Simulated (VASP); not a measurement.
# ZnO in VASP: a series of runs

The runs below take ZnO through single point, with PBE+D3(BJ).

Program: VASP 6.6.1. These are calculated values, not measurements. Logs are shortened: lines on timing, memory, paths and dates and some standing lists are left out, and cuts for length are marked.

## (1) The cell of the first run

The cell holds a slab with vacuum, 4 atoms: a = 3.272 Å, b = 3.272 Å, c = 17.500 Å, α = 90.00°, β = 90.00°, γ = 120.00°.

## (2) Single point, PBE+D3(BJ)

INCAR

```
ALGO     = Normal         # electronic algorithm
DIPOL    = 0.5 0.5 0.377
EDIFF    = 1E-6           # SCF threshold, eV
ENCUT    = 520            # plane-wave cutoff, eV
GGA      = PE             # functional
GGA_COMPAT= F            
IDIPOL   = 3            
ISIF     = 2              # what is computed and relaxed
ISMEAR   = 0              # smearing method
IVDW     = 12             # dispersion correction
LASPH    = T              # aspherical terms in the spheres
LCHARG   = T              # write CHGCAR
LDIPOL   = T            
LELF     = T              # ELF
LREAL    = F              # projectors in reciprocal space
LVACPOTAV= T            
LVHAR    = T            
LWAVE    = F              # write WAVECAR
NBANDS   = 26             # bands
NELM     = 120            # most SCF steps
NELMDL   = -8           
PREC     = Accurate       # precision mode
SIGMA    = 0.05           # smearing width, eV
```

KPOINTS

```
k-points
0
Gamma
  9 9 1
```

POSCAR

```
ZnO
1.0
    3.2718507653      0.0000000000      0.0000000000
   -1.6359253827      2.8335058801      0.0000000000
    0.0000000000      0.0000000000     17.5000000000
Zn O
2 2
Direct
    0.3333333333      0.6666666667      0.2571428571
    0.3333333333      0.6666666667      0.4971428571
    0.6666666667      0.3333333333      0.2571428571
    0.0000000000      1.0000000000      0.4971428571
```

Potentials or basis: VASP PAW PBE potentials, release 64 (Zn, O).

Command:

```console
$ cat potpaw_PBE.64/Zn/POTCAR potpaw_PBE.64/O/POTCAR > POTCAR
$ mpirun -np 1 vasp_std > vasp.out
```

OUTCAR:

```text
EDIFF = 1E-6
   ENCUT = 520
   GGA = PE
   ISIF = 2
   ISMEAR = 0
   IVDW = 12
   LASPH = T
   LREAL = F
   NELM = 120
   NELMDL = -8
   PREC = Accurate
 IVDW          = 12

 ion  position               nearest neighbor table
   1  0.333  0.667  0.257-   3 1.89   3 1.89   3 1.89
   2  0.333  0.667  0.497-   4 1.89   4 1.89   4 1.89
   3  0.667  0.333  0.257-   1 1.89   1 1.89   1 1.89
   4  0.000  0.000  0.497-   2 1.89   2 1.89   2 1.89

  LATTYP: Found a hexagonal cell.
 ALAT       =     3.2718507653
 C/A-ratio  =     5.3486547081

  Lattice vectors:

 A1 = (   3.2718507653,   0.0000000000,   0.0000000000)
 A2 = (  -1.6359253827,   2.8335058801,   0.0000000000)
 A3 = (   0.0000000000,   0.0000000000,  17.5000000000)

Analysis of symmetry for initial positions (statically):
=====================================================================
 Subroutine PRICEL returns:
 Original cell was already a primitive cell.

 Routine SETGRP: Setting up the symmetry group for a
 hexagonal supercell.

 Subroutine GETGRP returns: Found 12 space group operations
 (whereof  6 operations were pure point group operations)
 out of a pool of 24 trial point group operations.

The static configuration has the point symmetry C_3v.
 The point group associated with its full space group is D_3d.

Analysis of symmetry for dynamics (positions and initial velocities):
=====================================================================
 Subroutine PRICEL returns:
 Original cell was already a primitive cell.

 Routine SETGRP: Setting up the symmetry group for a
 hexagonal supercell.

 Subroutine GETGRP returns: Found 12 space group operations
 (whereof  6 operations were pure point group operations)
 out of a pool of 24 trial point group operations.

The dynamic configuration has the point symmetry C_3v.
 The point group associated with its full space group is D_3d.

 Subroutine INISYM returns: Found 12 space group operations
 (whereof  6 operations are pure point group operations),
 and found     1 'primitive' translations

----------------------------------------------------------------------------------------

                                     Primitive cell

  volume of cell :     162.2391

  direct lattice vectors                    reciprocal lattice vectors
     3.271850765  0.000000000  0.000000000     0.305637412  0.176459842  0.000000000
    -1.635925383  2.833505880  0.000000000     0.000000000  0.352919684  0.000000000
     0.000000000  0.000000000 17.500000000     0.000000000  0.000000000  0.057142857

  length of vectors
     3.271850765  3.271850765 17.500000000     0.352919684  0.352919684  0.057142857

  position of ions in fractional coordinates (direct lattice)
     0.333333333  0.666666667  0.257142857
     0.333333333  0.666666667  0.497142857
     0.666666667  0.333333333  0.257142857
     0.000000000  0.000000000  0.497142857

  ion indices of the primitive-cell ions
   primitive index   ion index
                 1           1
                 2           2
                 3           3
                 4           4

----------------------------------------------------------------------------------------

 KPOINTS: k-points

Automatic generation of k-mesh.
 Grid dimensions read from file:
 generate k-points for:    9    9    1

 Generating k-lattice:

  Cartesian coordinates                     Fractional coordinates (reciprocal lattice)
     0.033959712  0.019606649  0.000000000     0.111111111 -0.000000000  0.000000000
     0.000000000  0.039213298  0.000000000     0.000000000  0.111111111  0.000000000
     0.000000000  0.000000000  0.057142857     0.000000000  0.000000000  1.000000000

  Length of vectors
     0.039213298  0.039213298  0.057142857

  Shift w.r.t. Gamma in fractional coordinates (k-lattice)
     0.000000000  0.000000000  0.000000000

 Subroutine IBZKPT returns following result:
 ===========================================

 Found     12 irreducible k-points:

 Following reciprocal coordinates:
            Coordinates               Weight
  0.000000  0.000000  0.000000      1.000000
  0.111111  0.000000  0.000000      6.000000
  0.222222 -0.000000  0.000000      6.000000
  0.333333  0.000000  0.000000      6.000000
  0.444444 -0.000000  0.000000      6.000000
  0.111111  0.111111  0.000000      6.000000
  0.222222  0.111111  0.000000     12.000000
  0.333333  0.111111  0.000000     12.000000
  0.444444  0.111111  0.000000      6.000000
  0.222222  0.222222  0.000000      6.000000
  0.333333  0.222222  0.000000     12.000000
  0.333333  0.333333  0.000000      2.000000
   k-points           NKPTS =     12   k-points in BZ     NKDIM =     12   number of bands    NBANDS=     26
   number of dos      NEDOS =    301   number of ions     NIONS =      4
   total plane-waves  NPLWV =  80640
   dimension x,y,z NGX =    24 NGY =   24 NGZ =  140
   dimension x,y,z NGXF=    48 NGYF=   48 NGZF=  280
   ions per type =               2   2
   NGX,Y,Z   is equivalent  to a cutoff of  12.19, 12.19, 13.30 a.u.
   NGXF,Y,Z  is equivalent  to a cutoff of  24.39, 24.39, 26.60 a.u.
 SYSTEM =  unknown system
   PREC   = accura    normal or accurate (medium, high low for compatibility)
   ISTART =      0    job   : 0-new  1-cont  2-samecut
   ICHARG =      2    charge: 1-file 2-atom 10-const
   ISPIN  =      1    spin polarized calculation?
   LNONCOLLINEAR =      F non collinear calculations
   LSORBIT =      F    spin-orbit coupling
   LASPH  =      T    aspherical Exc in radial PAW
   ENCUT  =  520.0 eV  38.22 Ry    6.18 a.u.   6.08  6.08 32.54*2*pi/ulx,y,z
   NELM   =    120;   NELMIN=  2; NELMDL= -8     # of ELM steps
   EDIFF  = 0.1E-05   stopping-criterion for ELM
   LREAL  =      F    real-space projection
   EDIFFG = 0.1E-04   stopping-criterion for IOM
   NSW    =      0    number of steps for IOM
   IBRION =     -1    ionic relax: 0-MD 1-quasi-New 2-CG
   NFREE  =      0    steps in history (QN), initial steepest desc. (CG)
   ISIF   =      2    stress and relaxation
   ISYM   =      2    0-nonsym 1-usesym 2-fastsym
   POTIM  = 0.5000    time-step for ionic-motion
   TEBEG  =    0.0;   TEEND  =   0.0 temperature during run
   PSTRESS=    0.0 pullay stress
   NELECT =      36.0000    total number of electrons
   NUPDOWN=      -1.0000    fix difference up-down
   EMIN   =  10.00;   EMAX   =-10.00  energy-range for DOS
   EFERMI =   0.00;   METHOD = LEGACY
   ISMEAR =     0;   SIGMA  =   0.05  broadening in eV -4-tet -1-fermi 0-gaus
   EFERMI_NEDOS =   21; number of points for ismear=-14 and -15
   IALGO  =     38    algorithm
   IMIX   =      4    mixing-type and parameters
     AMIX     =   0.40;   BMIX     =  1.00
     AMIX_MAG =   1.60;   BMIX_MAG =  1.00
  volume/ion in A,a.u.               =      40.56       273.71
  Fermi-wavevector in a.u.,A,eV,Ry     =   0.991114  1.872935 13.365108  0.982308
  Thomas-Fermi vector in A             =   2.122833
   LORBIT       =      0    0 simple, 1 ext, 2 COOP (PROOUT), +10 PAW based schemes
   GGA     = PE    functional components
   LHFCALC =     F    Hartree Fock is set to
   AEXX    =    0.0000 exact exchange contribution
   IVDW    =    12    specifies the selected vdW correction
   LEPSILON=     F    determine dielectric tensor
   LRPA    =     F    only Hartree local field effects (RPA)
 non-spin polarized calculation
 Gauss-broadening in eV      SIGMA  =   0.05
  energy-cutoff  :      520.00
  volume of cell :      162.24
 maximum number of plane-waves:      4400
   NGX = 13   NGY = 13   NGZ = 65

 number of electron      36.0000051 magnetization

 dipolmoment           0.000000      0.000000     -0.000003 electrons x Angstroem

 Free energy of the ion-electron system (eV)
  ---------------------------------------------------
  ext. energy  EPLUGINS =         0.00000000
  ---------------------------------------------------
  free energy    TOTEN  =       -16.96178510 eV

  energy without entropy =      -16.96178510  energy(sigma->0) =      -16.96178510

 E-fermi :  -3.0983     XC(G=0):  -4.2150

 val. band max:       -3.3209533037   @ k =   0.0000   0.0000   0.0000
 cond. band min:      -1.9733667781   @ k =   0.0000   0.0000   0.0000
 fundamental gap:      1.3475865256
 Fermi energy:        -3.0983461903

 k-point     1 :       0.0000    0.0000    0.0000
  band No.  band energies     occupation
      1     -20.8618      2.00000
      2     -20.8521      2.00000
      3      -9.4970      2.00000
      4      -9.4970      2.00000
      5      -9.4957      2.00000
      6      -9.4957      2.00000
[... 18 lines left out ...]
     25       4.0876      0.00000
     26       6.9202      0.00000

 k-point     2 :       0.1111    0.0000    0.0000
  band No.  band energies     occupation
      1     -20.8062      2.00000
      2     -20.7970      2.00000
      3      -9.5212      2.00000
      4      -9.5205      2.00000
      5      -9.4136      2.00000
      6      -9.4123      2.00000
[... 18 lines left out ...]
     25       4.2078      0.00000
     26       7.0134      0.00000

 k-point     3 :       0.2222   -0.0000    0.0000
  band No.  band energies     occupation
      1     -20.6625      2.00000
      2     -20.6550      2.00000
      3      -9.5422      2.00000
      4      -9.5414      2.00000
      5      -9.1809      2.00000
      6      -9.1795      2.00000
[... 18 lines left out ...]
     25       4.8879      0.00000
     26       7.1186      0.00000

 k-point     4 :       0.3333    0.0000    0.0000
  band No.  band energies     occupation
      1     -20.4940      2.00000
      2     -20.4889      2.00000
      3      -9.4680      2.00000
      4      -9.4668      2.00000
      5      -8.8635      2.00000
      6      -8.8621      2.00000
[... 18 lines left out ...]
     25       5.7285      0.00000
     26       5.7819      0.00000
[... 148 lines left out ...]
      1     -20.4204      2.00000
      2     -20.4165      2.00000
      3      -9.3593      2.00000
      4      -9.3578      2.00000
      5      -8.6448      2.00000
      6      -8.6437      2.00000
[... 18 lines left out ...]
     25       5.6588      0.00000
     26       6.2104      0.00000

 k-point    11 :       0.3333    0.2222    0.0000
  band No.  band energies     occupation
      1     -20.3344      2.00000
      2     -20.3326      2.00000
      3      -9.1637      2.00000
      4      -9.1631      2.00000
      5      -8.6038      2.00000
      6      -8.5880      2.00000
[... 18 lines left out ...]
     25       6.0097      0.00000
     26       6.5807      0.00000

 k-point    12 :       0.3333    0.3333    0.0000
  band No.  band energies     occupation
      1     -20.3047      2.00000
      2     -20.3047      2.00000
      3      -9.0569      2.00000
      4      -9.0558      2.00000
      5      -8.5961      2.00000
      6      -8.5961      2.00000
[... 18 lines left out ...]
     25       6.1384      0.00000
     26       6.1384      0.00000

------------------------ aborting loop because EDIFF is reached ----------------------------------------

 Edisp (eV)   -0.41495

 E8    (eV) :    -0.1602

  FORCE on cell =-STRESS in cart. coord.  units (eV):
  Direction    XX          YY          ZZ          XY          YZ          ZX
  --------------------------------------------------------------------------------------
  -------------------------------------------------------------------------------------
  Total       0.37192     0.37192    -0.34003    -0.00000     0.00000     0.00000
  in kB       3.67286     3.67286    -3.35793    -0.00000     0.00000     0.00000
  external pressure =        1.33 kB  Pullay stress =        0.00 kB

 VOLUME and BASIS-vectors are now :
 -----------------------------------------------------------------------------
  energy-cutoff  :      520.00
  volume of cell :      162.24
      direct lattice vectors                 reciprocal lattice vectors
     3.271850765  0.000000000  0.000000000     0.305637412  0.176459842  0.000000000
    -1.635925383  2.833505880  0.000000000     0.000000000  0.352919684  0.000000000
     0.000000000  0.000000000 17.500000000     0.000000000  0.000000000  0.057142857

 POSITION                                       TOTAL-FORCE (eV/Angst)
 -----------------------------------------------------------------------------------
     -0.00000      1.88900      4.50000        -0.000000      0.000000      0.063405
     -0.00000      1.88900      8.70000         0.000000     -0.000000     -0.063405
      1.63593      0.94450      4.50000         0.000000      0.000000      0.006336
      0.00000      0.00000      8.70000        -0.000000      0.000000     -0.006336
 -----------------------------------------------------------------------------------
    total drift:                                0.000000      0.000001     -0.000074

  FREE ENERGIE OF THE ION-ELECTRON SYSTEM (eV)
  ---------------------------------------------------
  free  energy   TOTEN  =       -17.3767354928 eV

  energy  without entropy=      -17.3767354928  energy(sigma->0) =      -17.37673549

 vacuum level on the upper side and lower side of the slab         1.851         1.851
```

It took 2.2 min on 1 thread of Intel Xeon 8259CL, shared host; peak memory 0.29 GiB.

What came out:

```
Free energy                : -17.3767 eV
Largest force              : 0.063 eV/Å
Band gap on the k mesh     : 1.35 eV
Dispersion energy per atom : -0.104 eV
```

Forces on the atoms (eV/Å):
```
Zn   0.000  0.000  0.063
Zn   0.000  0.000 -0.063
O    0.000  0.000  0.006
O    0.000  0.000 -0.006
```

Levels at points of the mesh, in eV from the valence-band top:
```tsv
k point	band 15	band 16	band 17	band 18	band 19	band 20	band 21	band 22
(0.00, 0.00, 0.00)	0.00	0.00	0.00	0.00	1.35	2.10	4.46	5.13
```

## (3) Single point, PBE+D3(BJ) (layers slid over each other)

INCAR

```
PREC     = Accurate       # precision mode
ENCUT    = 520            # plane-wave cutoff, eV
EDIFF    = 1E-6           # SCF threshold, eV
ISMEAR   = 0              # smearing method
SIGMA    = 0.05           # smearing width, eV
LREAL    = F              # projectors in reciprocal space
LASPH    = T              # aspherical terms in the spheres
NELM     = 120            # most SCF steps
ALGO     = Normal         # electronic algorithm
ISIF     = 2              # what is computed and relaxed
LWAVE    = F              # write WAVECAR
LCHARG   = F              # write CHGCAR
LDIPOL   = T            
IDIPOL   = 3            
DIPOL    = 0.5 0.5 0.377
GGA      = PE             # functional
IVDW     = 12             # dispersion correction
NBANDS   = 26             # bands
GGA_COMPAT= F            
NELMDL   = -8
```

KPOINTS

```
regular mesh
0
Gamma
  9 9 1
```

POSCAR

```
ZnO
1.0
    3.2718507653      0.0000000000      0.0000000000
   -1.6359253827      2.8335058801      0.0000000000
    0.0000000000      0.0000000000     17.5000000000
Zn O
2 2
Direct
    0.3333333333      0.6666666667      0.2571428571
    0.6666666667      1.3333333333      0.4971428571
    0.6666666667      0.3333333333      0.2571428571
    0.3333333333      1.6666666667      0.4971428571
```

Potentials or basis: VASP PAW PBE potentials, release 64 (Zn, O).

Command:

```console
$ cat potpaw_PBE.64/Zn/POTCAR potpaw_PBE.64/O/POTCAR > POTCAR
$ mpirun -np 1 vasp_std > vasp.out
```

It took 2.1 min on 1 thread of Intel Xeon 8259CL, shared host; peak memory 0.29 GiB.

It converged, with:

* Free energy: -17.3908 eV
* Largest force: 0.081 eV/Å
* Band gap on the k mesh: 1.36 eV
* Dispersion energy per atom: -0.104 eV

Forces on the atoms (eV/Å):
```
Zn   0.000  0.000  0.081
Zn   0.000  0.000 -0.081
O    0.000  0.000  0.019
O    0.000  0.000 -0.019
```

Levels at points of the mesh, in eV from the valence-band top:
```
           k point  band 16  band 17  band 18  band 19  band 20  band 21
(0.00, 0.00, 0.00)     0.00     0.00     0.00     1.36     2.09     4.47
```

Caveat: the cell differs from its parent crystal (layers slid over each other).
